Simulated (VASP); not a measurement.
# KTaO3 (Pm-3m) in VASP: elastic constants with LDA

Aim: the elastic constants of KTaO3 with LDA.

Program: VASP 6.6.1. These are calculated values, not measurements. Logs are shortened: lines on timing, memory, paths and dates and some standing lists are left out, and cuts for length are marked.

## Step 1: The cell of the first run

It takes space group Pm-3m (No. 221, cubic). Conventional cell: a = 3.952 Å, b = 3.952 Å, c = 3.952 Å, α = 90.00°, β = 90.00°, γ = 90.00°. Within 3.7 Å of K (site symmetry m-3m) lie 12 O at 2.79 Å and 8 Ta at 3.42 Å. Within 2.6 Å of Ta (site symmetry m-3m) lie 6 O at 1.98 Å. O (site symmetry 4/mmm) has 2 Ta at 1.98 Å within 2.6 Å.

## Step 2: Elastic constants, LDA

File INCAR:

```
SYSTEM = KTaO3
  PREC = Accurate
  ENCUT = 600
  EDIFF = 1E-8
  ISMEAR = 0
  SIGMA = 0.01
  LREAL = .FALSE.
  LASPH = .TRUE.
  NELM = 100
  ALGO = Normal
  ISIF = 3
  LWAVE = .FALSE.
  LCHARG = .TRUE.
  GGA = CA
  NBANDS = 27
  IBRION = 6
  NFREE = 2
  POTIM = 0.015
  NSW = 1
```

File KPOINTS:

```
Automatic mesh
0
G
  8 8 8
  0 0 0
```

File POSCAR:

```
KTaO3
1.0
    3.9519788136      0.0000000000      0.0000000000
    0.0000000000      3.9519788136      0.0000000000
    0.0000000000      0.0000000000      3.9519788136
K Ta O
1 1 3
Direct
    0.5000000000      0.5000000000      0.5000000000
    0.0000000000      0.0000000000      0.0000000000
    0.5000000000      0.0000000000      0.0000000000
    0.0000000000      0.5000000000      0.0000000000
    0.0000000000      0.0000000000      0.5000000000
```

Potentials or basis: VASP PAW LDA potentials, release 64 (K_sv, Ta_pv, O).

The run is started by

```bash
> cat potpaw_LDA.64/K_sv/POTCAR potpaw_LDA.64/Ta_pv/POTCAR potpaw_LDA.64/O/POTCAR > POTCAR
> mpirun -np 1 vasp_std > vasp.out
```

OUTCAR:

```text
SYSTEM = KTaO3
   PREC = Accurate
   ENCUT = 600
   EDIFF = 1E-8
   ISMEAR = 0
   LREAL = .FALSE.
   LASPH = .TRUE.
   NELM = 100
   ISIF = 3
   GGA = CA
   IBRION = 6
   NFREE = 2
   POTIM = 0.015
   NSW = 1

 ion  position               nearest neighbor table
   1  0.500  0.500  0.500-   3 2.79   4 2.79   5 2.79   3 2.79   4 2.79   3 2.79   5 2.79   3 2.79
                             4 2.79   5 2.79   4 2.79   5 2.79   2 3.42   2 3.42   2 3.42   2 3.42
   2  0.000  0.000  0.000-   3 1.98   4 1.98   5 1.98   5 1.98   4 1.98   3 1.98   1 3.42   1 3.42
                             1 3.42   1 3.42   1 3.42   1 3.42   1 3.42   1 3.42
   3  0.500  0.000  0.000-   2 1.98   2 1.98   1 2.79   1 2.79   1 2.79   1 2.79
   4  0.000  0.500  0.000-   2 1.98   2 1.98   1 2.79   1 2.79   1 2.79   1 2.79
   5  0.000  0.000  0.500-   2 1.98   2 1.98   1 2.79   1 2.79   1 2.79   1 2.79

  LATTYP: Found a simple cubic cell.
 ALAT       =     3.9519788136

  Lattice vectors:

 A1 = (   3.9519788136,   0.0000000000,   0.0000000000)
 A2 = (   0.0000000000,   3.9519788136,   0.0000000000)
 A3 = (   0.0000000000,   0.0000000000,   3.9519788136)

Analysis of symmetry for initial positions (statically):
=====================================================================
 Subroutine PRICEL returns:
 Original cell was already a primitive cell.

 Routine SETGRP: Setting up the symmetry group for a
 simple cubic supercell.

 Subroutine GETGRP returns: Found 48 space group operations
 (whereof 48 operations were pure point group operations)
 out of a pool of 48 trial point group operations.

The static configuration has the point symmetry O_h .

Analysis of symmetry for dynamics (positions and initial velocities):
=====================================================================
 Subroutine PRICEL returns:
 Original cell was already a primitive cell.

 Routine SETGRP: Setting up the symmetry group for a
 simple cubic supercell.

 Subroutine GETGRP returns: Found 48 space group operations
 (whereof 48 operations were pure point group operations)
 out of a pool of 48 trial point group operations.

The dynamic configuration has the point symmetry O_h .

 Subroutine INISYM returns: Found 48 space group operations
 (whereof 48 operations are pure point group operations),
 and found     1 'primitive' translations

----------------------------------------------------------------------------------------

                                     Primitive cell

  volume of cell :      61.7225

  direct lattice vectors                    reciprocal lattice vectors
     3.951978814  0.000000000  0.000000000     0.253037794  0.000000000  0.000000000
     0.000000000  3.951978814  0.000000000     0.000000000  0.253037794  0.000000000
     0.000000000  0.000000000  3.951978814     0.000000000  0.000000000  0.253037794

  length of vectors
     3.951978814  3.951978814  3.951978814     0.253037794  0.253037794  0.253037794

  position of ions in fractional coordinates (direct lattice)
     0.500000000  0.500000000  0.500000000
     0.000000000  0.000000000  0.000000000
     0.500000000  0.000000000  0.000000000
     0.000000000  0.500000000  0.000000000
     0.000000000  0.000000000  0.500000000

  ion indices of the primitive-cell ions
   primitive index   ion index
                 1           1
                 2           2
                 3           3
                 4           4
                 5           5

----------------------------------------------------------------------------------------

 KPOINTS: Automatic mesh

Automatic generation of k-mesh.
 Grid dimensions read from file:
 generate k-points for:    8    8    8

 Generating k-lattice:

  Cartesian coordinates                     Fractional coordinates (reciprocal lattice)
     0.031629724  0.000000000  0.000000000     0.125000000  0.000000000  0.000000000
     0.000000000  0.031629724  0.000000000     0.000000000  0.125000000  0.000000000
     0.000000000  0.000000000  0.031629724     0.000000000  0.000000000  0.125000000
[... 72 lines left out ...]
   ISMEAR =     0;   SIGMA  =   0.01  broadening in eV -4-tet -1-fermi 0-gaus
   EFERMI_NEDOS =   21; number of points for ismear=-14 and -15
   IALGO  =     38    algorithm
   IMIX   =      4    mixing-type and parameters
     AMIX     =   0.40;   BMIX     =  1.00
     AMIX_MAG =   1.60;   BMIX_MAG =  1.00
  volume/ion in A,a.u.               =      12.34        83.30
  Fermi-wavevector in a.u.,A,eV,Ry     =   1.392691  2.631804 26.389698  1.939588
  Thomas-Fermi vector in A             =   2.516409
   LORBIT       =      0    0 simple, 1 ext, 2 COOP (PROOUT), +10 PAW based schemes
   GGA     = CA    functional components
   LHFCALC =     F    Hartree Fock is set to
   AEXX    =    0.0000 exact exchange contribution
   IVDW    =     0    specifies the selected vdW correction
   LEPSILON=     F    determine dielectric tensor
   LRPA    =     F    only Hartree local field effects (RPA)
 finite differences with symmetry
 non-spin polarized calculation
 Gauss-broadening in eV      SIGMA  =   0.01
  energy-cutoff  :      600.00
  volume of cell :       61.72
 maximum number of plane-waves:      2103
 NGX is ok and might be reduce to    32
   NGX = 15   NGY = 15   NGZ = 15

--------------------------------------- Ionic step        1  -------------------------------------------

 number of electron      37.9999981 magnetization

 Free energy of the ion-electron system (eV)
  ---------------------------------------------------
  ext. energy  EPLUGINS =         0.00000000
  ---------------------------------------------------
  free energy    TOTEN  =       -45.06563448 eV

  energy without entropy =      -45.06563448  energy(sigma->0) =      -45.06563448

------------------------ aborting loop because EDIFF is reached ----------------------------------------

  FORCE on cell =-STRESS in cart. coord.  units (eV):
  Direction    XX          YY          ZZ          XY          YZ          ZX
  --------------------------------------------------------------------------------------
  -------------------------------------------------------------------------------------
  Total        0.4419698      0.4419698      0.4419698     -0.0000000      0.0000000      0.0000000
  in kB       11.4725342     11.4725342     11.4725342     -0.0000000      0.0000000      0.0000000
  external PRESSURE =      11.4725342 kB  Pullay stress =       0.0000000 kB
[... 98 lines left out ...]
  FREE ENERGIE OF THE ION-ELECTRON SYSTEM (eV)
  ---------------------------------------------------
  free  energy   TOTEN  =       -45.0361185871 eV

  energy  without entropy=      -45.0361185871  energy(sigma->0) =      -45.03611859

[... ionic steps 4 to 18 ...]

--------------------------------------- Ionic step       19  -------------------------------------------

 number of electron      37.9999983 magnetization

------------------------ aborting loop because EDIFF is reached ----------------------------------------
[... 73 lines left out ...]
--------------------------------------- Ionic step       21  -------------------------------------------

 number of electron      37.9999983 magnetization

 Free energy of the ion-electron system (eV)
  ---------------------------------------------------
  ext. energy  EPLUGINS =         0.00000000
  ---------------------------------------------------
  free energy    TOTEN  =       -45.06514955 eV

  energy without entropy =      -45.06514955  energy(sigma->0) =      -45.06514955

 E-fermi :   1.8797     XC(G=0): -11.5703

 val. band max:        1.7161887053   @ k =   0.5000   0.5000   0.5000
 cond. band min:       3.7923018095   @ k =   0.0000   0.0000   0.0000
 fundamental gap:      2.0761131042
 Fermi energy:         1.8797457422

 k-point     1 :       0.0000    0.0000    0.0000
  band No.  band energies     occupation
      1     -32.0772      2.00000
      2     -32.0771      2.00000
      3     -32.0771      2.00000
      4     -25.1384      2.00000
      5     -15.6426      2.00000
      6     -14.8973      2.00000
[... 709 lines left out ...]
     26      12.3708      0.00000
     27      12.5150      0.00000

 [... further k-points ...]
[... 5 lines left out ...]
  --------------------------------------------------------------------------------------
  -------------------------------------------------------------------------------------
  Total        0.4364267      0.4415010      0.4417773      0.0000000      0.0000000      0.0000000
  in kB       11.3286481     11.4603654     11.4675362      0.0000000      0.0000000      0.0000000
  external PRESSURE =      11.4188499 kB  Pullay stress =       0.0000000 kB
[... 20 lines left out ...]
  FREE ENERGIE OF THE ION-ELECTRON SYSTEM (eV)
  ---------------------------------------------------
  free  energy   TOTEN  =       -45.0651495550 eV

  energy  without entropy=      -45.0651495550  energy(sigma->0) =      -45.06514955

 INTERNAL STRAIN TENSORS FROM STRAINED CELLS
 ============================================

 INTERNAL STRAIN TENSOR FOR ION    1 for displacements in x,y,z  (eV/Angst):
          X           Y           Z          XY          YZ          ZX
  --------------------------------------------------------------------------------
  x     0.00000     0.00000     0.00000     0.00000     0.00000     0.00000
  y     0.00000     0.00000     0.00000     0.00000     0.00000     0.00000
  z     0.00000     0.00000     0.00000     0.00000     0.00000     0.00000

 INTERNAL STRAIN TENSORS FROM DISPLACED ATOMS
 ============================================

 INTERNAL STRAIN TENSOR FOR ION    1 for displacements in x,y,z  (eV/Angst):
          X           Y           Z          XY          YZ          ZX
  --------------------------------------------------------------------------------
  x     0.00000     0.00000     0.00000     0.00000     0.00000     0.00000
  y     0.00000     0.00000     0.00000     0.00000     0.00000     0.00000
  z     0.00000     0.00000     0.00000     0.00000     0.00000     0.00000

 INTERNAL STRAIN TENSOR FOR ION    5 for displacements in x,y,z  (eV/Angst):
          X           Y           Z          XY          YZ          ZX
  --------------------------------------------------------------------------------
  x     0.00000     0.00000     0.00000     0.00000     0.00000     0.00000
  y     0.00000     0.00000     0.00000     0.00000     0.00000     0.00000
  z     0.00000     0.00000     0.00000     0.00000     0.00000     0.00000

 Eigenvectors and eigenvalues of the dynamical matrix
 ----------------------------------------------------

   1 f  =   16.976673 THz   106.667579 2PiTHz  566.280842 cm-1    70.209845 meV
             X         Y         Z           dx          dy          dz
      1.975989  1.975989  1.975989     0.000000    0.000000   -0.011781
      0.000000  0.000000  0.000000     0.000000    0.000000   -0.050864
      1.975989  0.000000  0.000000    -0.000000    0.000000   -0.342447
      0.000000  1.975989  0.000000     0.000000   -0.000000   -0.342447
      0.000000  0.000000  1.975989     0.000000    0.000000    0.873347
[... 105 lines left out ...]
  15 f/i=    0.015884 THz     0.099800 2PiTHz    0.529820 cm-1     0.065689 meV
             X         Y         Z           dx          dy          dz
      1.975989  1.975989  1.975989     0.000994   -0.375545    0.072291
      0.000000  0.000000  0.000000     0.002129   -0.804694    0.154900
      1.975989  0.000000  0.000000     0.000640   -0.242107    0.046605
      0.000000  1.975989  0.000000     0.000641   -0.241796    0.046605
      0.000000  0.000000  1.975989     0.000641   -0.242107    0.046545

--------------------------------------------------------------------------------------------------------

 ELASTIC MODULI CONTR FROM IONIC RELAXATION (kBar)
 Direction    XX          YY          ZZ          XY          YZ          ZX
 --------------------------------------------------------------------------------
 XX           0.0000      0.0000      0.0000      0.0000      0.0000      0.0000
 YY           0.0000      0.0000      0.0000      0.0000      0.0000      0.0000
 ZZ           0.0000      0.0000      0.0000      0.0000      0.0000      0.0000
 XY           0.0000      0.0000      0.0000      0.0000      0.0000      0.0000
 YZ           0.0000      0.0000      0.0000      0.0000      0.0000      0.0000
 ZX           0.0000      0.0000      0.0000      0.0000      0.0000      0.0000
 --------------------------------------------------------------------------------

 TOTAL ELASTIC MODULI (kBar)
 Direction    XX          YY          ZZ          XY          YZ          ZX
 --------------------------------------------------------------------------------
 XX        5003.2707    827.1580    827.1580      0.0000     -0.0000     -0.0000
 YY         827.1580   5003.2707    827.1580     -0.0000      0.0000      0.0000
 ZZ         827.1580    827.1580   5003.2707      0.0000     -0.0000     -0.0000
 XY           0.0000     -0.0000      0.0000   1007.8684      0.0000      0.0000
 YZ          -0.0000      0.0000     -0.0000      0.0000   1007.8684      0.0000
 ZX          -0.0000      0.0000     -0.0000      0.0000      0.0000   1007.8684
 --------------------------------------------------------------------------------
```

It took 49 min on 1 thread of Oxide Virtual Turin-like, shared host; peak memory 0.55 GiB.

Results:

* Elastic constants C11, C12, C44: 501, 84, 101 GPa
* Voigt bulk modulus: 223 GPa
* Highest phonon frequency at Γ, LO-TO splitting left out: 566 cm⁻¹

Phonon frequencies in cm⁻¹ (negative: imaginary):
```csv
q point,frequencies
"(0.000, 0.000, 0.000)",-1 -1 -1 117 117 117 185 185 185 245 245 245 566 566 566
```

Elastic tensor in Voigt notation (GPa, in the Cartesian axes of the cell as first typed):
```
501  84  84   0   0   0
 84 501  84   0   0   0
 84  84 501   0   0   0
  0   0   0 101   0   0
  0   0   0   0 101   0
  0   0   0   0   0 101
```

Clamped-ion elastic tensor (GPa):
```
501  84  84   0   0   0
 84 501  84   0   0   0
 84  84 501   0   0   0
  0   0   0 101   0   0
  0   0   0   0 101   0
  0   0   0   0   0 101
```

Note on the elastic constants: the cell is under a pressure of 1.1 GPa, the mean of the first three numbers on OUTCAR's first "in kB" line. By the convention of its IBRION = 6 tables, VASP leaves the pressure out of the nine constants of the upper-left block (C11, C12, …, C33). The slopes of stress against strain, which give the moduli and decide stability, include it. So 1.1 GPa was added to those nine, and the others, such as C44, are unchanged. That makes C11 501 GPa in place of 500, and the Voigt bulk modulus 223 GPa in place of 222. The table in the OUTCAR excerpt is as VASP printed it.

Caveat: the cell is under stress, which shifts elastic constants; spin-orbit coupling is left out, which moves the levels of the heavy elements.
